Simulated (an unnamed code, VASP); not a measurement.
# NaB2: VASP beside the unnamed code

```xyz
3
Lattice="0.0000 2.2889 6.8668 1.6185 0.0000 6.8668 1.6185 2.2889 0.0000" Properties=species:S:1:pos:R:3 pbc="T T T"
Na    0.0000    0.0000    0.0000
B     1.6185    2.2889    9.1558
B     1.6185    2.2889    4.5779
```

Alike in both runs: task single point; functional PBE; k mesh 6 × 6 × 6; occupations gaussian, width 0.1 eV; no spin polarisation.

|  | VASP | unnamed code |
| --- | --- | --- |
| version | VASP 6.6.1 | unnamed code |
| potentials or method | VASP PAW PBE potentials, release 64 (Na_pv, B) | scalar-relativistic, plane waves, PAW |
| plane-wave cutoff (eV) | 520 | 420 |
| valence electrons in the cell | 13 | 15 |

|  | VASP | unnamed code | unnamed code less VASP |
| --- | --- | --- | --- |
| gap on the k mesh at the Fermi level (eV) | none | none | - |
| pressure (GPa) | -12.8 | -12.8 | -0.01 |
| traceless stress, the component that is largest in VASP (GPa) | -6.77 | -6.77 | -0.004 |
| rms of the force components (eV/Å) | 0.670 | 0.669 | -0.0010 |

Atom by atom the forces differ by 0.001 eV/Å (rms over components). A gap of «none» marks a metal or a gap that the smearing closes. VASP's potentials hold 13 valence electrons a cell and the unnamed code's 15, so a difference there can come from the potentials and not from the codes.

The k mesh is coarse, so the values compare programs but aren't converged.

How long it took:

|  | VASP | unnamed code |
| --- | --- | --- |
| wall time | not given | 9.5 s |
| run on | 1 core | 1 thread |
| processor | Intel Xeon Platinum 8275CL (Skylake/Cascade Lake) | Intel Xeon Platinum 8259CL (Skylake/Cascade Lake) |
| launch command | `mpirun -np 1 vasp_std > vasp.out` | `dft run input.yaml --threads 1 --pin off --max-ram 2048MiB --backend cpu --events-out ev --progress --plain --runs-dir out` |

Each run was timed once on a shared host, so it is rough. A time includes anything else that the run computed. The unnamed code was a development build. These times show the scale of the cost.
